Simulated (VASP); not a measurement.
# TaSi14Ni16 (a cell with a defect) in VASP: single point with PBE

Aim: the single point of TaSi14Ni16 (a cell with a defect) with PBE.

Program: VASP 6.6.1. These are calculated values, not measurements. Logs are shortened: lines on timing, memory, paths and dates and some standing lists are left out, and cuts for length are marked.

## Step 1: The cell of the first run

The cell holds a defect, 31 atoms: a = 8.324 Å, b = 8.324 Å, c = 8.324 Å, α = 103.76°, β = 131.83°, γ = 95.47°.

## Step 2: Single point, PBE

INCAR reads:

```
PREC     = Accurate       # precision mode
ENCUT    = 520            # plane-wave cutoff, eV
EDIFF    = 1E-6           # SCF threshold, eV
ISMEAR   = 1              # smearing method
SIGMA    = 0.1            # smearing width, eV
LREAL    = Auto         
LASPH    = T              # aspherical terms in the spheres
NELM     = 120            # most SCF steps
ALGO     = Normal         # electronic algorithm
ISIF     = 2              # what is computed and relaxed
LWAVE    = F              # write WAVECAR
LCHARG   = F              # write CHGCAR
GGA      = PE             # functional
NBANDS   = 134            # bands
GGA_COMPAT= F
```

KPOINTS reads:

```
Automatic mesh
0
Gamma
  3 2 3
```

POSCAR reads:

```
TaSi14Ni16
1.0
   -5.1384092200      3.3970616600      5.5985036000
    5.1384092200     -3.3970616600      5.5985036000
    5.1384092200      3.3970616600     -5.5985036000
Si Ta Ni
14 1 16
Direct
    0.1699431448      0.1973503486      0.7866698425
    0.1658443899      0.6984714324      0.3086278702
    0.6675970298      0.2025737206      0.2839157018
    0.3282739939      0.2991337833      0.2129766782
    0.8353254002      0.2978392752      0.7194716306
    0.8382253737      0.7868202125      0.2360294213
    0.3371951987      0.1368744323      0.5458629223
    0.3298112834      0.6192020166      0.0374909782
    0.8315754530      0.1182018788      0.0349134028
    0.8291204332      0.6172059030      0.5473716583
    0.1741744132      0.3879947543      0.4754861832
    0.1739177078      0.8809776494      0.9683095417
    0.6695726229      0.3856995491      0.9743392955
    0.6666334268      0.8842468402      0.4596090208
    0.6480284276      0.7533420326      0.8097859518
    0.4752030103      0.0946394298      0.8797924061
    0.4631124836      0.6006886603      0.3801007708
    0.9663814711      0.0947911069      0.3751285429
    0.9716916573      0.6030429589      0.8956174321
    0.0279130524      0.3991824808      0.1233054276
    0.0263467633      0.8975007904      0.6234758615
    0.5383711669      0.4148590731      0.6303255625
    0.5324016231      0.8978962797      0.1163110724
    0.0316515126      0.4079275447      0.6361285424
    0.0616638164      0.9114825367      0.1617770436
    0.5258280431      0.4072008459      0.1331824801
    0.4993230898      0.9276410138      0.5856503640
    0.4722014117      0.1017472507      0.3685712825
    0.4673633034      0.5781087170      0.8790546942
    0.9653152538      0.0828250596      0.8713920123
    0.9703994033      0.5801236842      0.3838424051
```

Potentials or basis: VASP PAW PBE potentials, release 64 (Si, Ta_pv, Ni).

Started as:

```bash
$ cat potpaw_PBE.64/Si/POTCAR potpaw_PBE.64/Ta_pv/POTCAR potpaw_PBE.64/Ni/POTCAR > POTCAR
$ mpirun -np 1 vasp_std > vasp.out
```

OUTCAR:

```text
PREC = Accurate
   ENCUT = 520
   EDIFF = 1E-6
   ISMEAR = 1
   LREAL = Auto
   LASPH = T
   NELM = 120
   ISIF = 2
   GGA = PE

 ion  position               nearest neighbor table
   1  0.170  0.197  0.787-  21 2.27  26 2.32  24 2.34  16 2.43  30 2.43  18 2.43   4 2.68   5 2.71
                             7 3.10
   2  0.166  0.698  0.309-  27 2.24  20 2.27  25 2.30  31 2.31  17 2.41  19 2.47   6 2.60  15 3.18

   3  0.668  0.203  0.284-  26 2.30  23 2.31  28 2.32  24 2.34  16 2.41  18 2.41   5 2.72   4 2.72
[... 43 lines left out ...]
  25  0.062  0.911  0.162-   2 2.30  12 2.32   7 2.36  15 2.45   6 2.53   9 2.56  19 2.60  18 2.63
                            28 2.64  30 2.79  27 2.88
  26  0.526  0.407  0.133-  13 2.29   3 2.30   1 2.32   4 2.33   8 2.43  10 2.45  29 2.63  17 2.67
                            31 2.72  16 2.72
  27  0.499  0.928  0.586-   2 2.24  14 2.24   7 2.26  15 2.38  28 2.49   9 2.59  16 2.66  17 2.71
                            30 2.77  25 2.88
  28  0.472  0.102  0.369-   4 2.26   5 2.31   3 2.32   7 2.37  12 2.41  14 2.46  27 2.49  25 2.64
                            22 2.70  23 2.72
  29  0.467  0.578  0.879-   8 2.25  13 2.32  11 2.35   6 2.38  15 2.42  26 2.63  22 2.63  23 2.66
                            24 2.67
  30  0.965  0.083  0.871-   9 2.25   4 2.35   5 2.37  14 2.41  12 2.41   1 2.43  21 2.63  20 2.69
                            27 2.77  25 2.79  15 3.30
  31  0.970  0.580  0.384-   6 2.29  10 2.31   2 2.31  11 2.32  13 2.39  24 2.62  20 2.68  21 2.68
                            26 2.72

  LATTYP: Found a body centered orthorhombic cell.
 ALAT       =     6.7941233200
 B/A-ratio  =     1.5126040485
 C/A-ratio  =     1.6480429737

  Lattice vectors:

 A1 = (   5.1384092200,   3.3970616600,   5.5985036000)
 A2 = (  -5.1384092200,  -3.3970616600,   5.5985036000)
 A3 = (   5.1384092200,  -3.3970616600,  -5.5985036000)

Analysis of symmetry for initial positions (statically):
=====================================================================
 Subroutine PRICEL returns:
 Original cell was already a primitive cell.

 Routine SETGRP: Setting up the symmetry group for a
 body centered orthorhombic supercell.

 Subroutine GETGRP returns: Found  1 space group operations
 (whereof  1 operations were pure point group operations)
 out of a pool of  8 trial point group operations.

The static configuration has the point symmetry C_1 .

Analysis of symmetry for dynamics (positions and initial velocities):
=====================================================================
 Subroutine PRICEL returns:
 Original cell was already a primitive cell.

 Routine SETGRP: Setting up the symmetry group for a
 body centered orthorhombic supercell.
[... 179 lines left out ...]
   TEBEG  =    0.0;   TEEND  =   0.0 temperature during run
   PSTRESS=    0.0 pullay stress
   NELECT =     227.0000    total number of electrons
   NUPDOWN=      -1.0000    fix difference up-down
   EMIN   =  10.00;   EMAX   =-10.00  energy-range for DOS
   EFERMI =   0.00;   METHOD = LEGACY
   ISMEAR =     1;   SIGMA  =   0.10  broadening in eV -4-tet -1-fermi 0-gaus
   EFERMI_NEDOS =   21; number of points for ismear=-14 and -15
   IALGO  =     38    algorithm
   IMIX   =      4    mixing-type and parameters
     AMIX     =   0.40;   BMIX     =  1.00
     AMIX_MAG =   1.60;   BMIX_MAG =  1.00
  volume/ion in A,a.u.               =      12.61        85.09
  Fermi-wavevector in a.u.,A,eV,Ry     =   1.365826  2.581037 25.381411  1.865481
  Thomas-Fermi vector in A             =   2.492020
   LORBIT       =      0    0 simple, 1 ext, 2 COOP (PROOUT), +10 PAW based schemes
   GGA     = PE    functional components
   LHFCALC =     F    Hartree Fock is set to
   AEXX    =    0.0000 exact exchange contribution
   IVDW    =     0    specifies the selected vdW correction
   LEPSILON=     F    determine dielectric tensor
   LRPA    =     F    only Hartree local field effects (RPA)
 non-spin polarized calculation
 Methfessel and Paxton  Order N= 1 SIGMA  =   0.10
  energy-cutoff  :      520.00
  volume of cell :      390.90
 maximum number of plane-waves:     10544
 NGX is ok and might be reduce to    64
   NGX = 31   NGY = 31   NGZ = 31

 number of electron     226.9999993 magnetization

 Free energy of the ion-electron system (eV)
  ---------------------------------------------------
  ext. energy  EPLUGINS =         0.00000000
  ---------------------------------------------------
  free energy    TOTEN  =      -188.27231700 eV

  energy without entropy =     -188.26876304  energy(sigma->0) =     -188.27113235

 E-fermi :   9.6360     XC(G=0): -12.0996

 val. band max:        9.6168272211   @ k =   0.3333   0.0000   0.3333
 cond. band min:       9.6490693807   @ k =   0.3333   0.0000   0.0000
 fundamental gap:      0.0322421596
 Fermi energy:         9.6359666248

 k-point     1 :       0.0000    0.0000    0.0000
  band No.  band energies     occupation
      1     -25.5350      2.00000
      2     -25.5248      2.00000
      3     -25.4733      2.00000
      4      -2.9338      2.00000
      5      -1.2925      2.00000
      6      -0.7729      2.00000
[... 1269 lines left out ...]
    124      11.5214     -0.00000
    125      11.6447      0.00000
 [bands above 125 left out]

------------------------ aborting loop because EDIFF is reached ----------------------------------------

  FORCE on cell =-STRESS in cart. coord.  units (eV):
  Direction    XX          YY          ZZ          XY          YZ          ZX
  --------------------------------------------------------------------------------------
  -------------------------------------------------------------------------------------
  Total       -2.2784930     -3.6924269      3.6743728     -0.4567405     -3.9636579      0.6587786
  in kB       -9.3388673    -15.1341635     15.0601649     -1.8720438    -16.2458587      2.7001382
  external PRESSURE =      -3.1376220 kB  Pullay stress =       0.0000000 kB

 VOLUME and BASIS-vectors are now :
 -----------------------------------------------------------------------------
  energy-cutoff  :      520.00
  volume of cell :      390.90
      direct lattice vectors                 reciprocal lattice vectors
    -5.138409220  3.397061660  5.598503600     0.000000000  0.147186024  0.089309579
     5.138409220 -3.397061660  5.598503600     0.097306380  0.000000000  0.089309579
     5.138409220  3.397061660 -5.598503600     0.097306380  0.147186024  0.000000000

 POSITION                                       TOTAL-FORCE (eV/Angst)
 -----------------------------------------------------------------------------------
      4.18306      2.57926     -2.34788        -0.000575     -0.006308      0.003218
      4.32271     -0.76094      3.11102         0.003415     -0.008947      0.010745
     -0.93060      2.54419      3.28215         0.003099      0.002876      0.005967
      0.94463      0.82249      2.32019         0.004287     -0.001390     -0.001711
      0.93512      4.26996      2.31606        -0.000664      0.006008     -0.009961
      0.94868      0.97643      7.77641        -0.019594     -0.017455      0.005214
[... 23 lines left out ...]
     -0.05703      5.95805      0.98953        -0.017538      0.005722      0.009024
     -0.03306      2.62973      6.53167        -0.003484      0.009719     -0.016200
 -----------------------------------------------------------------------------------
    total drift:                               -0.000472     -0.000048     -0.000045

  FREE ENERGIE OF THE ION-ELECTRON SYSTEM (eV)
  ---------------------------------------------------
  free  energy   TOTEN  =      -188.2723169987 eV

  energy  without entropy=     -188.2687630382  energy(sigma->0) =     -188.27113235
```

Run time: 65 min. Hardware: 1 thread of Intel Xeon 8259CL, shared host; peak memory 0.78 GiB.

Results:

```
Free energy            : -188.2723 eV
Pressure               : -0.3 GPa
Largest force          : 0.030 eV/Å
Band gap on the k mesh : zero (an odd number of electrons rules out a gap without spin polarisation)
```

Forces in eV/Å, atoms in the order of the input:
```
Si  -0.001 -0.006  0.003
Si   0.003 -0.009  0.011
Si   0.003  0.003  0.006
Si   0.004 -0.001 -0.002
Si  -0.001  0.006 -0.010
Si  -0.020 -0.017  0.005
Si   0.013 -0.010  0.003
Si   0.005 -0.003 -0.013
Si  -0.016  0.006 -0.001
Si   0.010 -0.007 -0.020
Si  -0.008  0.003 -0.004
Si   0.012  0.001 -0.004
Si  -0.007  0.005  0.014
Si  -0.004  0.003  0.004
Ta  -0.002  0.025  0.011
Ni  -0.001 -0.003 -0.024
Ni   0.009  0.003  0.002
Ni   0.010  0.006 -0.006
Ni   0.017  0.000 -0.003
Ni  -0.006  0.004  0.004
Ni  -0.013  0.003  0.004
Ni   0.000  0.004  0.009
Ni  -0.024 -0.011  0.013
Ni   0.012  0.000  0.004
Ni   0.014 -0.002  0.010
Ni   0.012  0.002  0.009
Ni   0.018 -0.017  0.017
Ni  -0.011  0.005 -0.023
Ni  -0.008 -0.006 -0.014
Ni  -0.018  0.006  0.009
Ni  -0.003  0.010 -0.016
```

Stress tensor (GPa, compression positive):
```
-0.93 -0.19  0.27
-0.19 -1.51 -1.62
 0.27 -1.62  1.51
```

Caveat: the k points lie up to 0.41 Å⁻¹ apart, too coarse for converged energies and pressures of a metal; spin-orbit coupling is left out, which moves the levels of the heavy elements.
